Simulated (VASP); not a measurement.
# Sb (R-3m) in VASP: single point with PBE

Aim: the single point of Sb with PBE.

Everything below comes from runs of VASP 6.6.1. Logs are shortened: lines on timing, memory, paths and dates and some standing lists are left out, and cuts for length are marked.

## 1. The cell of the first run

It takes space group R-3m (No. 166, trigonal). Conventional cell: a = 4.550 Å, b = 4.550 Å, c = 11.530 Å, α = 90.00°, β = 90.00°, γ = 120.00°. Within 4.0 Å of Sb (site symmetry 3m) lie 6 Sb at 3.01 to 3.55 Å.

## 2. Single point, PBE

Input file INCAR:

```
PREC = Accurate
ENCUT = 500
EDIFF = 1E-6
ISMEAR = 0
SIGMA = 0.1
LREAL = F
LASPH = T
NELM = 120
ALGO = Normal
ISIF = 2
LWAVE = F
LCHARG = T
GGA = PE
LELF = T
LVHAR = T
NBANDS = 12
GGA_COMPAT = F
```

Input file KPOINTS:

```
regular mesh
0
Gamma
  16 16 16
```

Input file POSCAR:

```
Sb
1.0
    2.2750000000      1.3134718624      3.8433333333
   -2.2750000000      1.3134718624      3.8433333333
    0.0000000000     -2.6269437248      3.8433333333
Sb
2
Direct
    0.2299454856      0.2299454856      0.2299454856
    0.7700545144      0.7700545144      0.7700545144
```

Potentials or basis: VASP PAW PBE potentials, release 64 (Sb).

Run with:

```sh
> cat potpaw_PBE.64/Sb/POTCAR > POTCAR
> mpirun -np 1 vasp_std > vasp.out
```

OUTCAR:

```text
PREC = Accurate
   ENCUT = 500
   EDIFF = 1E-6
   ISMEAR = 0
   LREAL = F
   LASPH = T
   NELM = 120
   ISIF = 2
   GGA = PE

 ion  position               nearest neighbor table
   1  0.230  0.230  0.230-   2 3.01   2 3.01   2 3.01   2 3.55   2 3.55   2 3.55
   2  0.770  0.770  0.770-   1 3.01   1 3.01   1 3.01   1 3.55   1 3.55   1 3.55

  LATTYP: Found a trigonal (rhomboedric) cell.
 ALAT       =     4.6553243114
 COS(alpha) =     0.5223685506

  Lattice vectors:

 A1 = (   2.2750000000,   1.3134718624,   3.8433333333)
 A2 = (  -2.2750000000,   1.3134718624,   3.8433333333)
 A3 = (   0.0000000000,  -2.6269437248,   3.8433333333)

Analysis of symmetry for initial positions (statically):
=====================================================================
 Subroutine PRICEL returns:
 Original cell was already a primitive cell.

 Routine SETGRP: Setting up the symmetry group for a
 trigonal (rhombohedral) supercell.

 Subroutine GETGRP returns: Found 12 space group operations
 (whereof 12 operations were pure point group operations)
 out of a pool of 12 trial point group operations.

The static configuration has the point symmetry D_3d.

Analysis of symmetry for dynamics (positions and initial velocities):
=====================================================================
 Subroutine PRICEL returns:
 Original cell was already a primitive cell.

 Routine SETGRP: Setting up the symmetry group for a
 trigonal (rhombohedral) supercell.

 Subroutine GETGRP returns: Found 12 space group operations
 (whereof 12 operations were pure point group operations)
 out of a pool of 12 trial point group operations.

The dynamic configuration has the point symmetry D_3d.

 Subroutine INISYM returns: Found 12 space group operations
 (whereof 12 operations are pure point group operations),
 and found     1 'primitive' translations

----------------------------------------------------------------------------------------

                                     Primitive cell

  volume of cell :      68.9067

  direct lattice vectors                    reciprocal lattice vectors
     2.275000000  1.313471862  3.843333333     0.219780220  0.126890169  0.086730269
    -2.275000000  1.313471862  3.843333333    -0.219780220  0.126890169  0.086730269
     0.000000000 -2.626943725  3.843333333     0.000000000 -0.253780338  0.086730269

  length of vectors
     4.655324311  4.655324311  4.655324311     0.268191349  0.268191349  0.268191349

  position of ions in fractional coordinates (direct lattice)
     0.229945486  0.229945486  0.229945486
     0.770054514  0.770054514  0.770054514

  ion indices of the primitive-cell ions
   primitive index   ion index
                 1           1
                 2           2

----------------------------------------------------------------------------------------

 KPOINTS: regular mesh

Automatic generation of k-mesh.
 Grid dimensions read from file:
 generate k-points for:   16   16   16

 Generating k-lattice:

  Cartesian coordinates                     Fractional coordinates (reciprocal lattice)
     0.013736264  0.007930636  0.005420642     0.062500000  0.000000000  0.000000000
    -0.013736264  0.007930636  0.005420642     0.000000000  0.062500000  0.000000000
     0.000000000 -0.015861271  0.005420642     0.000000000  0.000000000  0.062500000

  Length of vectors
     0.016761959  0.016761959  0.016761959

  Shift w.r.t. Gamma in fractional coordinates (k-lattice)
     0.000000000  0.000000000  0.000000000

 Subroutine IBZKPT returns following result:
 ===========================================

 Found    417 irreducible k-points:

 Following reciprocal coordinates:
            Coordinates               Weight
  0.000000  0.000000  0.000000      1.000000
  0.062500  0.000000  0.000000      6.000000
  0.125000  0.000000  0.000000      6.000000
  0.187500  0.000000  0.000000      6.000000
  0.250000  0.000000  0.000000      6.000000
  0.312500 -0.000000  0.000000      6.000000
[... 16 lines left out ...]
 -0.125000  0.062500  0.000000     12.000000
 -0.062500  0.062500  0.000000      6.000000
 [... further k-points ...]
   k-points           NKPTS =    417   k-points in BZ     NKDIM =    417   number of bands    NBANDS=     12
   number of dos      NEDOS =    301   number of ions     NIONS =      2
   total plane-waves  NPLWV =  46656
   dimension x,y,z NGX =    36 NGY =   36 NGZ =   36
   dimension x,y,z NGXF=    72 NGYF=   72 NGZF=   72
   ions per type =               2
   NGX,Y,Z   is equivalent  to a cutoff of  12.86, 12.86, 12.86 a.u.
   NGXF,Y,Z  is equivalent  to a cutoff of  25.71, 25.71, 25.71 a.u.
 SYSTEM =  unknown system
   PREC   = accura    normal or accurate (medium, high low for compatibility)
   ISTART =      0    job   : 0-new  1-cont  2-samecut
   ICHARG =      2    charge: 1-file 2-atom 10-const
   ISPIN  =      1    spin polarized calculation?
   LNONCOLLINEAR =      F non collinear calculations
   LSORBIT =      F    spin-orbit coupling
   LASPH  =      T    aspherical Exc in radial PAW
   ENCUT  =  500.0 eV  36.75 Ry    6.06 a.u.   8.49  8.49  8.49*2*pi/ulx,y,z
   NELM   =    120;   NELMIN=  2; NELMDL= -5     # of ELM steps
   EDIFF  = 0.1E-05   stopping-criterion for ELM
   LREAL  =      F    real-space projection
   EDIFFG = 0.1E-04   stopping-criterion for IOM
   NSW    =      0    number of steps for IOM
   IBRION =     -1    ionic relax: 0-MD 1-quasi-New 2-CG
   NFREE  =      0    steps in history (QN), initial steepest desc. (CG)
   ISIF   =      2    stress and relaxation
   ISYM   =      2    0-nonsym 1-usesym 2-fastsym
   POTIM  = 0.5000    time-step for ionic-motion
   TEBEG  =    0.0;   TEEND  =   0.0 temperature during run
   PSTRESS=    0.0 pullay stress
   NELECT =      10.0000    total number of electrons
   NUPDOWN=      -1.0000    fix difference up-down
   EMIN   =  10.00;   EMAX   =-10.00  energy-range for DOS
   EFERMI =   0.00;   METHOD = LEGACY
   ISMEAR =     0;   SIGMA  =   0.10  broadening in eV -4-tet -1-fermi 0-gaus
   EFERMI_NEDOS =   21; number of points for ismear=-14 and -15
   IALGO  =     38    algorithm
   IMIX   =      4    mixing-type and parameters
     AMIX     =   0.40;   BMIX     =  1.00
     AMIX_MAG =   1.60;   BMIX_MAG =  1.00
  volume/ion in A,a.u.               =      34.45       232.50
  Fermi-wavevector in a.u.,A,eV,Ry     =   0.860309  1.625748 10.070096  0.740131
  Thomas-Fermi vector in A             =   1.977794
   LORBIT       =      0    0 simple, 1 ext, 2 COOP (PROOUT), +10 PAW based schemes
   GGA     = PE    functional components
   LHFCALC =     F    Hartree Fock is set to
   AEXX    =    0.0000 exact exchange contribution
   IVDW    =     0    specifies the selected vdW correction
   LEPSILON=     F    determine dielectric tensor
   LRPA    =     F    only Hartree local field effects (RPA)
 non-spin polarized calculation
 Gauss-broadening in eV      SIGMA  =   0.10
  energy-cutoff  :      500.00
  volume of cell :       68.91
 maximum number of plane-waves:      1768
 NGX is ok and might be reduce to    36

 number of electron      10.0000000 magnetization

 Free energy of the ion-electron system (eV)
  ---------------------------------------------------
  ext. energy  EPLUGINS =         0.00000000
  ---------------------------------------------------
  free energy    TOTEN  =        -8.20730072 eV

  energy without entropy =       -8.20645128  energy(sigma->0) =       -8.20687600

 E-fermi :   5.5766     XC(G=0):  -8.9639

 val. band max:        5.4999796941   @ k =  -0.4375   0.5000   0.4375
 cond. band min:       5.5879117193   @ k =   0.3750   0.1875   0.1875
 fundamental gap:      0.0879320252
 Fermi energy:         5.5765701939

 k-point     1 :       0.0000    0.0000    0.0000
  band No.  band energies     occupation
      1      -6.0867      2.00000
      2       0.3635      2.00000
      3       3.9889      2.00000
      4       3.9889      2.00000
      5       4.3043      2.00000
      6       7.4279      0.00000
      7       8.1665      0.00000
      8       8.1665      0.00000
      9      10.8845      0.00000
     10      10.8845      0.00000
     11      11.3492      0.00000
     12      12.5276      0.00000

 k-point     2 :       0.0625    0.0000    0.0000
  band No.  band energies     occupation
      1      -6.0498      2.00000
      2       0.2254      2.00000
      3       3.9800      2.00000
      4       4.0302      2.00000
      5       4.3200      2.00000
      6       7.4142      0.00000
      7       8.0678      0.00000
      8       8.0986      0.00000
      9      10.7174      0.00000
     10      10.8607      0.00000
     11      11.1988      0.00000
     12      12.7448      0.00000

 k-point     3 :       0.1250    0.0000    0.0000
  band No.  band energies     occupation
      1      -5.9395      2.00000
      2      -0.1472      2.00000
      3       3.9561      2.00000
      4       4.0984      2.00000
      5       4.3917      2.00000
      6       7.3321      0.00000
      7       7.8255      0.00000
      8       7.9021      0.00000
      9      10.4510      0.00000
     10      10.9062      0.00000
     11      11.0926      0.00000
     12      13.2907      0.00000
[... 286 lines left out ...]
 k-point    23 :      -0.1250    0.0625    0.0000
  band No.  band energies     occupation
      1      -5.8500      2.00000
      2      -0.3981      2.00000
      3       3.6963      2.00000
      4       4.3345      2.00000
      5       4.4616      2.00000
      6       7.2112      0.00000
      7       7.3905      0.00000
      8       8.1382      0.00000
      9      10.2679      0.00000
     10      11.0969      0.00000
     11      11.2501      0.00000
     12      13.0119      0.00000

 k-point    24 :      -0.0625    0.0625    0.0000
  band No.  band energies     occupation
      1      -5.9864      2.00000
      2       0.0108      2.00000
      3       3.8472      2.00000
      4       4.1820      2.00000
      5       4.3621      2.00000
      6       7.3712      0.00000
      7       7.7611      0.00000
      8       8.1819      0.00000
      9      10.4490      0.00000
     10      10.9376      0.00000
     11      11.1872      0.00000
     12      12.6658      0.00000

 [... further k-points ...]

------------------------ aborting loop because EDIFF is reached ----------------------------------------

  FORCE on cell =-STRESS in cart. coord.  units (eV):
  Direction    XX          YY          ZZ          XY          YZ          ZX
  --------------------------------------------------------------------------------------
  -------------------------------------------------------------------------------------
  Total       -1.5989644     -1.5989644     -0.5137068      0.0000000      0.0000000      0.0000000
  in kB      -37.1781597    -37.1781597    -11.9444026      0.0000000      0.0000000      0.0000000
  external PRESSURE =     -28.7669073 kB  Pullay stress =       0.0000000 kB

 VOLUME and BASIS-vectors are now :
 -----------------------------------------------------------------------------
  energy-cutoff  :      500.00
  volume of cell :       68.91
      direct lattice vectors                 reciprocal lattice vectors
     2.275000000  1.313471862  3.843333333     0.219780220  0.126890169  0.086730269
    -2.275000000  1.313471862  3.843333333    -0.219780220  0.126890169  0.086730269
     0.000000000 -2.626943725  3.843333333     0.000000000 -0.253780338  0.086730269

 POSITION                                       TOTAL-FORCE (eV/Angst)
 -----------------------------------------------------------------------------------
      0.00000      0.00000      2.65127         0.000000     -0.000000      0.025215
      0.00000      0.00000      8.87873         0.000000      0.000000     -0.025215
 -----------------------------------------------------------------------------------
    total drift:                               -0.000000     -0.000000     -0.000000

  FREE ENERGIE OF THE ION-ELECTRON SYSTEM (eV)
  ---------------------------------------------------
  free  energy   TOTEN  =        -8.2073007155 eV

  energy  without entropy=       -8.2064512767  energy(sigma->0) =       -8.20687600
```

Wall time 3.5 min (1 thread of Intel Xeon 8481C, shared host); peak memory 0.41 GiB.

What came out:

* Free energy: -8.2073 eV
* Pressure: -2.9 GPa
* Largest force: 0.025 eV/Å
* Band gap on the k mesh: zero (bands 5 and 6 overlap by 0.15 eV)

Forces on the atoms (eV/Å):
```
Sb   0.000  0.000  0.025
Sb   0.000  0.000 -0.025
```

Levels at points of the mesh, in eV from the Fermi level:
```
           k point  band 3  band 4  band 5  band 6  band 7  band 8
(0.00, 0.00, 0.00)   -1.59   -1.59   -1.27    1.85    2.59    2.59
(0.50, 0.00, 0.00)   -1.73   -1.36   -0.15   -0.10    0.80    0.97
(0.50, 0.50, 0.00)   -4.47   -3.14   -2.85    1.84    4.54    5.28
(0.50, 0.50, 0.50)   -1.23   -1.23   -0.86    0.40    0.40    1.05
```

Caveat: spin-orbit coupling is left out, which moves the levels of the heavy elements.

The gap in the log of VASP goes by the Fermi energy; the results here count the filled bands.